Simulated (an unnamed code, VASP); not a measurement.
Two plane-wave programs on Ti

```
Ti
1.0
     2.93846    0.00000    0.00000
    -1.46923    2.54478    0.00000
     0.00000    0.00000    4.65063
Ti
2
Direct
  0.33333 0.66667 0.23387
  0.66667 0.33333 0.76613
```

Change from the starting cell: mode 6 (183.9 1/cm) frozen in, largest displacement +0.075 Å.

Alike in both runs: task single point; functional PBE; k mesh 24 × 24 × 14; occupations gaussian, width 0.15 eV; no spin polarisation.

```csv
,VASP,unnamed code
version,VASP 6.6.1,unnamed code
potentials or method,"VASP PAW PBE potentials, release 64 (Ti_sv)","scalar-relativistic, plane waves, PAW"
plane-wave cutoff (eV),500,420
valence electrons in the cell,24,24
```

```csv
,VASP,unnamed code,unnamed code less VASP
gap on the k mesh at the Fermi level (eV),none,none,-
pressure (GPa),0.7,1.1,+0.32
"traceless stress, the component that is largest in VASP (GPa)",0.74,0.73,-0.002
rms of the force components (eV/Å),0.362,0.364,+0.0018
```

Atom by atom the forces differ by 0.002 eV/Å (rms over components). A gap of «none» marks a metal or a gap that the smearing closes.

How long it took:

- unnamed code: 7.5 s of wall time on 2 threads of an Arm Neoverse V2, started by `dft run input.yaml --threads 2 --pin off --max-ram 5120MiB --backend cpu --events-out ev --progress --plain --runs-dir out`.

Each time is that of a single run on a shared host, so it is rough. A run may also have computed things that aren't shown. The unnamed code was a development build. These times show the scale of the cost.
